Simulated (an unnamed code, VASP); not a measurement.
**Ti: VASP beside the unnamed code**

Contents of INCAR:

```
SYSTEM = Ti
ALGO     = Normal         ! electronic algorithm
EDIFF    = 1E-6           ! SCF threshold, eV
ENCUT    = 500            ! plane-wave cutoff, eV
GGA      = PE             ! functional
GGA_COMPAT= .False.      
ISIF     = 2              ! what is computed and relaxed
ISMEAR   = 0              ! smearing method
LASPH    = .True.         ! aspherical terms in the spheres
LCHARG   = .False.        ! write CHGCAR
LREAL    = .False.        ! projectors in reciprocal space
LWAVE    = .False.        ! write WAVECAR
NBANDS   = 12             ! bands
NELM     = 120            ! most SCF steps
PREC     = Accurate       ! precision mode
SIGMA    = 0.1            ! smearing width, eV
```

File KPOINTS:

```
k-points
0
Gamma
  8 8 8
  0 0 0
```

The input POSCAR:

```
Ti
1.0
   -1.7037455531      1.7037455531      1.7037455531
    1.7037455531     -1.7037455531      1.7037455531
    1.7037455531      1.7037455531     -1.7037455531
Ti
1
Direct
    0.0000000000      0.0000000000      0.0000000000
```

Input for the unnamed code:

```yaml
crystal:
  lattice:
    - [-1.7037455531, 1.7037455531, 1.7037455531]
    - [1.7037455531, -1.7037455531, 1.7037455531]
    - [1.7037455531, 1.7037455531, -1.7037455531]
  atoms:
    - { symbol: Ti, position: [0.0, 0.0, 0.0] }
basis:
  ecutwfc: 420
kpoints:
  mp_grid: { grid: [8, 8, 8] }
hamiltonian:
  xc: pbe
scf:
  occupations: { method: gaussian, width: 0.1 }
output:
  forces: true
  stress: true
  eigenvalues: true
```

Alike in both runs: task single point; functional PBE; k mesh 8 × 8 × 8; occupations gaussian, width 0.1 eV; no spin polarisation.

|  | VASP | unnamed code |
| --- | --- | --- |
| version | VASP 6.6.1 | unnamed code |
| potentials or method | VASP PAW PBE potentials, release 64 (Ti_sv), cutoff 500 eV | scalar-relativistic, plane waves, PAW |
| valence electrons in the cell | 12 | 12 |

The unnamed code gave:

* gap on the k mesh at the Fermi level (eV): none
* pressure (GPa): -11.7

Task: Estimate VASP's values.

Result: gap on the k mesh at the Fermi level (eV): none; pressure (GPa): -11.8.

A gap of «none» marks a metal or a gap that the smearing closes. The functional is the same, so the differences come from potentials, cutoffs and numerics.
